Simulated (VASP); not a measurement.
# C (Fd-3m) in VASP: a series of runs

C is run at these levels: PBE; tasks: single point, relaxation of cell and atoms.

Program: VASP 6.6.1. These are calculated values, not measurements. Logs are shortened: lines on timing, memory, paths and dates and some standing lists are left out, and cuts for length are marked.

**1. The cell of the first run**

It takes space group Fd-3m (No. 227, cubic). The conventional cell has a = 3.572 Å, b = 3.572 Å, c = 3.572 Å, α = 90.00°, β = 90.00°, γ = 90.00°. Within 2.1 Å of C (site symmetry -43m) lie 4 C at 1.55 Å.

**2. Single point, PBE**

The input, INCAR:

```
SYSTEM = C
  PREC = Accurate
  ENCUT = 600
  EDIFF = 1E-6
  ISMEAR = 0
  SIGMA = 0.01
  LREAL = .FALSE.
  LASPH = .TRUE.
  NELM = 120
  ALGO = Normal
  ISIF = 2
  LWAVE = .FALSE.
  LCHARG = .TRUE.
  GGA = PE
  LELF = .TRUE.
  LVHAR = .TRUE.
  NBANDS = 11
  GGA_COMPAT = .FALSE.
```

The input, KPOINTS:

```
regular mesh
0
G
  10 10 10
  0 0 0
```

The input, POSCAR:

```
C
1.0
    0.0000000000      1.7857721275      1.7857721275
    1.7857721275      0.0000000000      1.7857721275
    1.7857721275      1.7857721275      0.0000000000
C
2
Direct
    0.0000000000      0.0000000000      0.0000000000
    0.2500000000      0.2500000000      0.2500000000
```

Potentials or basis: VASP PAW PBE potentials, release 64 (C).

On the command line:

```sh
$ cat potpaw_PBE.64/C/POTCAR > POTCAR
$ mpirun -np 1 vasp_std > vasp.out
```

OUTCAR:

```text
SYSTEM = C
   PREC = Accurate
   ENCUT = 600
   EDIFF = 1E-6
   ISMEAR = 0
   LREAL = .FALSE.
   LASPH = .TRUE.
   NELM = 120
   ISIF = 2
   GGA = PE

 ion  position               nearest neighbor table
   1  0.000  0.000  0.000-   2 1.55   2 1.55   2 1.55   2 1.55
   2  0.250  0.250  0.250-   1 1.55   1 1.55   1 1.55   1 1.55

  LATTYP: Found a face centered cubic cell.
 ALAT       =     3.5715442550

  Lattice vectors:

 A1 = (   0.0000000000,   1.7857721275,   1.7857721275)
 A2 = (   1.7857721275,   0.0000000000,   1.7857721275)
 A3 = (   1.7857721275,   1.7857721275,   0.0000000000)

Analysis of symmetry for initial positions (statically):
=====================================================================
 Subroutine PRICEL returns:
 Original cell was already a primitive cell.

 Routine SETGRP: Setting up the symmetry group for a
 face centered cubic supercell.

 Subroutine GETGRP returns: Found 48 space group operations
 (whereof 24 operations were pure point group operations)
 out of a pool of 48 trial point group operations.

The static configuration has the point symmetry T_d .
 The point group associated with its full space group is O_h .

Analysis of symmetry for dynamics (positions and initial velocities):
=====================================================================
 Subroutine PRICEL returns:
 Original cell was already a primitive cell.

 Routine SETGRP: Setting up the symmetry group for a
 face centered cubic supercell.

 Subroutine GETGRP returns: Found 48 space group operations
 (whereof 24 operations were pure point group operations)
 out of a pool of 48 trial point group operations.

The dynamic configuration has the point symmetry T_d .
 The point group associated with its full space group is O_h .

 Subroutine INISYM returns: Found 48 space group operations
 (whereof 24 operations are pure point group operations),
 and found     1 'primitive' translations

----------------------------------------------------------------------------------------

                                     Primitive cell

  volume of cell :      11.3896

  direct lattice vectors                    reciprocal lattice vectors
     0.000000000  1.785772128  1.785772128    -0.279990931  0.279990931  0.279990931
     1.785772128  0.000000000  1.785772128     0.279990931 -0.279990931  0.279990931
     1.785772128  1.785772128  0.000000000     0.279990931  0.279990931 -0.279990931

  length of vectors
     2.525463162  2.525463162  2.525463162     0.484958518  0.484958518  0.484958518

  position of ions in fractional coordinates (direct lattice)
     0.000000000  0.000000000  0.000000000
     0.250000000  0.250000000  0.250000000

  ion indices of the primitive-cell ions
   primitive index   ion index
                 1           1
                 2           2

----------------------------------------------------------------------------------------

 KPOINTS: regular mesh

Automatic generation of k-mesh.
 Grid dimensions read from file:
 generate k-points for:   10   10   10

 Generating k-lattice:

  Cartesian coordinates                     Fractional coordinates (reciprocal lattice)
    -0.027999093  0.027999093  0.027999093     0.100000000  0.000000000  0.000000000
     0.027999093 -0.027999093  0.027999093     0.000000000  0.100000000  0.000000000
     0.027999093  0.027999093 -0.027999093     0.000000000  0.000000000  0.100000000

  Length of vectors
     0.048495852  0.048495852  0.048495852

  Shift w.r.t. Gamma in fractional coordinates (k-lattice)
     0.000000000  0.000000000  0.000000000

 Subroutine IBZKPT returns following result:
 ===========================================

 Found     47 irreducible k-points:

 Following reciprocal coordinates:
            Coordinates               Weight
  0.000000  0.000000  0.000000      1.000000
  0.100000  0.000000  0.000000      8.000000
  0.200000  0.000000  0.000000      8.000000
  0.300000  0.000000  0.000000      8.000000
  0.400000  0.000000  0.000000      8.000000
  0.500000  0.000000  0.000000      4.000000
[... 16 lines left out ...]
  0.300000  0.300000  0.000000      6.000000
  0.400000  0.300000  0.000000     24.000000
 [... further k-points ...]
   k-points           NKPTS =     47   k-points in BZ     NKDIM =     47   number of bands    NBANDS=     11
   number of dos      NEDOS =    301   number of ions     NIONS =      2
   total plane-waves  NPLWV =   8000
   dimension x,y,z NGX =    20 NGY =   20 NGZ =   20
   dimension x,y,z NGXF=    40 NGYF=   40 NGZF=   40
   ions per type =               2
   NGX,Y,Z   is equivalent  to a cutoff of  13.17, 13.17, 13.17 a.u.
   NGXF,Y,Z  is equivalent  to a cutoff of  26.33, 26.33, 26.33 a.u.
 SYSTEM =  C
   PREC   = accura    normal or accurate (medium, high low for compatibility)
   ISTART =      0    job   : 0-new  1-cont  2-samecut
   ICHARG =      2    charge: 1-file 2-atom 10-const
   ISPIN  =      1    spin polarized calculation?
   LNONCOLLINEAR =      F non collinear calculations
   LSORBIT =      F    spin-orbit coupling
   LASPH  =      T    aspherical Exc in radial PAW
   ENCUT  =  600.0 eV  44.10 Ry    6.64 a.u.   5.04  5.04  5.04*2*pi/ulx,y,z
   NELM   =    120;   NELMIN=  2; NELMDL= -5     # of ELM steps
   EDIFF  = 0.1E-05   stopping-criterion for ELM
   LREAL  =      F    real-space projection
[... 7 lines left out ...]
   TEBEG  =    0.0;   TEEND  =   0.0 temperature during run
   PSTRESS=    0.0 pullay stress
   NELECT =       8.0000    total number of electrons
   NUPDOWN=      -1.0000    fix difference up-down
   EMIN   =  10.00;   EMAX   =-10.00  energy-range for DOS
   EFERMI =   0.00;   METHOD = LEGACY
   ISMEAR =     0;   SIGMA  =   0.01  broadening in eV -4-tet -1-fermi 0-gaus
   EFERMI_NEDOS =   21; number of points for ismear=-14 and -15
   IALGO  =     38    algorithm
   IMIX   =      4    mixing-type and parameters
     AMIX     =   0.40;   BMIX     =  1.00
     AMIX_MAG =   1.60;   BMIX_MAG =  1.00
  volume/ion in A,a.u.               =       5.69        38.43
  Fermi-wavevector in a.u.,A,eV,Ry     =   1.455243  2.750010 28.813487  2.117732
  Thomas-Fermi vector in A             =   2.572300
   LORBIT       =      0    0 simple, 1 ext, 2 COOP (PROOUT), +10 PAW based schemes
   GGA     = PE    functional components
   LHFCALC =     F    Hartree Fock is set to
   AEXX    =    0.0000 exact exchange contribution
   IVDW    =     0    specifies the selected vdW correction
   LEPSILON=     F    determine dielectric tensor
   LRPA    =     F    only Hartree local field effects (RPA)
 non-spin polarized calculation
 Gauss-broadening in eV      SIGMA  =   0.01
  energy-cutoff  :      600.00
  volume of cell :       11.39
 maximum number of plane-waves:       392
   NGX =  9   NGY =  9   NGZ =  9

 number of electron       7.9999999 magnetization

 Free energy of the ion-electron system (eV)
  ---------------------------------------------------
  ext. energy  EPLUGINS =         0.00000000
  ---------------------------------------------------
  free energy    TOTEN  =       -18.19043986 eV

  energy without entropy =      -18.19043986  energy(sigma->0) =      -18.19043986

 E-fermi :   9.8875     XC(G=0): -13.2304

 val. band max:        9.6702236682   @ k =   0.0000   0.0000   0.0000
 cond. band min:      13.8313898139   @ k =   0.4000   0.4000   0.0000
 fundamental gap:      4.1611661457
 Fermi energy:         9.8874901911

 k-point     1 :       0.0000    0.0000    0.0000
  band No.  band energies     occupation
      1     -11.7520      2.00000
      2       9.6702      2.00000
      3       9.6702      2.00000
      4       9.6702      2.00000
      5      15.2493      0.00000
      6      15.2493      0.00000
      7      15.2493      0.00000
      8      22.9091      0.00000
      9      28.9137      0.00000
     10      36.1621      0.00000
     11      36.1621      0.00000

 k-point     2 :       0.1000    0.0000    0.0000
  band No.  band energies     occupation
      1     -11.4762      2.00000
      2       8.0000      2.00000
      3       9.2256      2.00000
      4       9.2256      2.00000
      5      15.8330      0.00000
      6      15.8330      0.00000
      7      16.1864      0.00000
      8      23.1498      0.00000
      9      29.3579      0.00000
     10      33.6441      0.00000
     11      33.6441      0.00000

 k-point     3 :       0.2000    0.0000    0.0000
  band No.  band energies     occupation
      1     -10.6532      2.00000
      2       4.8041      2.00000
      3       8.3530      2.00000
      4       8.3530      2.00000
      5      16.9595      0.00000
      6      16.9595      0.00000
      7      17.3803      0.00000
      8      23.8199      0.00000
      9      30.1223      0.00000
     10      32.1335      0.00000
     11      32.1335      0.00000

 k-point     4 :       0.3000    0.0000    0.0000
  band No.  band energies     occupation
      1      -9.3037      2.00000
      2       1.4150      2.00000
      3       7.5651      2.00000
      4       7.5651      2.00000
      5      17.7809      0.00000
      6      17.7809      0.00000
      7      18.0573      0.00000
      8      24.6401      0.00000
      9      30.4542      0.00000
     10      32.3936      0.00000
     11      32.3936      0.00000

 k-point     5 :       0.4000    0.0000    0.0000
  band No.  band energies     occupation
      1      -7.5005      2.00000
      2      -1.7063      2.00000
      3       7.0547      2.00000
      4       7.0547      2.00000
      5      18.0729      0.00000
      6      18.0729      0.00000
      7      18.3711      0.00000
      8      25.1821      0.00000
      9      30.9406      0.00000
     10      34.1497      0.00000
     11      34.1497      0.00000
[... 211 lines left out ...]
 k-point    21 :      -0.3000    0.2000    0.0000
  band No.  band energies     occupation
      1      -7.2191      2.00000
      2       0.0191      2.00000
      3       3.1008      2.00000
      4       6.6895      2.00000
      5      17.6290      0.00000
      6      19.4749      0.00000
      7      21.3440      0.00000
      8      24.0591      0.00000
      9      29.3992      0.00000
     10      30.7980      0.00000
     11      34.3081      0.00000

 k-point    22 :      -0.2000    0.2000    0.0000
  band No.  band energies     occupation
      1      -8.8571      2.00000
      2       2.7087      2.00000
      3       3.6897      2.00000
      4       7.6924      2.00000
      5      18.1356      0.00000
      6      18.2230      0.00000
      7      20.1256      0.00000
      8      23.2714      0.00000
      9      29.6916      0.00000
     10      30.5986      0.00000
     11      33.5563      0.00000

 k-point    23 :       0.3000    0.3000    0.0000
  band No.  band energies     occupation
      1      -8.4900      2.00000
      2       3.5978      2.00000
      3       4.8040      2.00000
      4       4.8040      2.00000
      5      13.8955      0.00000
      6      18.3320      0.00000
      7      22.7204      0.00000
      8      22.7204      0.00000
      9      30.4019      0.00000
     10      32.4697      0.00000
     11      40.3608      0.00000

 k-point    24 :       0.4000    0.3000    0.0000
  band No.  band energies     occupation
      1      -7.1759      2.00000
      2       1.6298      2.00000
      3       3.7108      2.00000
      4       4.3346      2.00000
      5      14.4516      0.00000
      6      17.6735      0.00000
      7      23.7033      0.00000
      8      23.7553      0.00000
      9      31.3211      0.00000
     10      32.5011      0.00000
     11      40.3705      0.00000

 [... further k-points ...]
[... 5 lines left out ...]
  --------------------------------------------------------------------------------------
  -------------------------------------------------------------------------------------
  Total        0.0004505      0.0004505      0.0004505     -0.0000000     -0.0000000      0.0000000
  in kB        0.0633787      0.0633787      0.0633787     -0.0000000     -0.0000000      0.0000000
  external PRESSURE =       0.0633787 kB  Pullay stress =       0.0000000 kB

 VOLUME and BASIS-vectors are now :
 -----------------------------------------------------------------------------
  energy-cutoff  :      600.00
  volume of cell :       11.39
      direct lattice vectors                 reciprocal lattice vectors
     0.000000000  1.785772128  1.785772128    -0.279990931  0.279990931  0.279990931
     1.785772128  0.000000000  1.785772128     0.279990931 -0.279990931  0.279990931
     1.785772128  1.785772128  0.000000000     0.279990931  0.279990931 -0.279990931

 POSITION                                       TOTAL-FORCE (eV/Angst)
 -----------------------------------------------------------------------------------
      0.00000      0.00000      0.00000        -0.000000      0.000000     -0.000000
      0.89289      0.89289      0.89289         0.000000     -0.000000      0.000000
 -----------------------------------------------------------------------------------
    total drift:                                0.000000      0.000000      0.000000

  FREE ENERGIE OF THE ION-ELECTRON SYSTEM (eV)
  ---------------------------------------------------
  free  energy   TOTEN  =       -18.1904398574 eV

  energy  without entropy=      -18.1904398574  energy(sigma->0) =      -18.19043986
```

It took 6 s on 1 thread of Intel Xeon 8481C, shared host; peak memory 0.12 GiB.

What came out:

- Free energy: -18.1904 eV
- Pressure: 0.0 GPa
- Band gap on the k mesh: 4.16 eV (least direct gap 5.58 eV)

A k mesh can miss the band edges.

**3. Relaxation of cell and atoms, PBE**

This run uses another cell than the first one, of 5.67 Å³/atom.

The input, INCAR:

```
SYSTEM = C
PREC = Accurate
ENCUT = 600
EDIFF = 1E-7
ISMEAR = 0
SIGMA = 0.01
LREAL = .FALSE.
LASPH = .TRUE.
NELM = 120
ALGO = Normal
ISIF = 3
LWAVE = .FALSE.
LCHARG = .FALSE.
GGA = PE
IBRION = 2
NSW = 80
EDIFFG = -0.002
GGA_COMPAT = .FALSE.
NELMIN = 4
```

The input, KPOINTS:

```
Automatic mesh
0
G
  10 10 10
  0 0 0
```

The input, POSCAR:

```
C
1.0
    0.0000000000      1.7835000000      1.7835000000
    1.7835000000      0.0000000000      1.7835000000
    1.7835000000      1.7835000000      0.0000000000
C
2
Direct
    0.0000000000      0.0000000000      0.0000000000
    0.2500000000      0.2500000000      0.2500000000
```

Potentials or basis: VASP PAW PBE potentials, release 64 (C).

On the command line:

```sh
$ cat potpaw_PBE.64/C/POTCAR > POTCAR
$ mpirun -np 1 vasp_std > vasp.out
```

Wall time 6.1 s (1 thread of Intel Xeon 8481C, shared host); peak memory 0.12 GiB.

It converged, with:

```
Free energy                           : -18.1903 eV
Relaxed volume                        : 5.69 Å³/atom
Relaxed cell                          : a = 2.525 Å, b = 2.525 Å, c = 2.525 Å, α = 60.00°, β = 60.00°, γ = 60.00°
Space group after relaxing (to 0.1 Å) : Fd-3m (No. 227)
Energy gained by relaxing             : 0.1 meV/atom
Ionic steps                           : 3
Pressure after relaxing               : 0.0 GPa
Band gap on the k mesh                : 4.16 eV (least direct gap 5.58 eV)
```

The path:
```
step  energy change (eV)  largest force (eV/Å)  pressure (GPa)  volume (Å³)
   1              0.0000                0.0000            1.68        11.35
   2              0.0001                0.0000           -2.03        11.44
   3             -0.0002                0.0000            0.01        11.39
```

Final structure:
```cif
data_structure
_symmetry_space_group_name_H-M 'P 1'
_symmetry_Int_Tables_number 1
_cell_length_a 2.5255
_cell_length_b 2.5255
_cell_length_c 2.5255
_cell_angle_alpha 60.000
_cell_angle_beta 60.000
_cell_angle_gamma 60.000
_cell_volume 11.39
loop_
_atom_site_label
_atom_site_type_symbol
_atom_site_fract_x
_atom_site_fract_y
_atom_site_fract_z
_atom_site_occupancy
C1 C 0.00000 0.00000 0.00000 1
C2 C 0.25000 0.25000 0.25000 1
```

Levels at points of the mesh, in eV from the valence-band top:
| k point | band 2 | band 3 | band 4 | band 5 | band 6 | band 7 |
| --- | --- | --- | --- | --- | --- | --- |
| (0.00, 0.00, 0.00) | 0.00 | 0.00 | 0.00 | 5.58 | 5.58 | 5.58 |
| (0.50, 0.00, 0.00) | -13.33 | -2.79 | -2.79 | 8.44 | 8.44 | 8.79 |
| (0.50, 0.50, 0.00) | -12.74 | -6.27 | -6.27 | 4.75 | 4.75 | 16.74 |

A k mesh can miss the band edges.
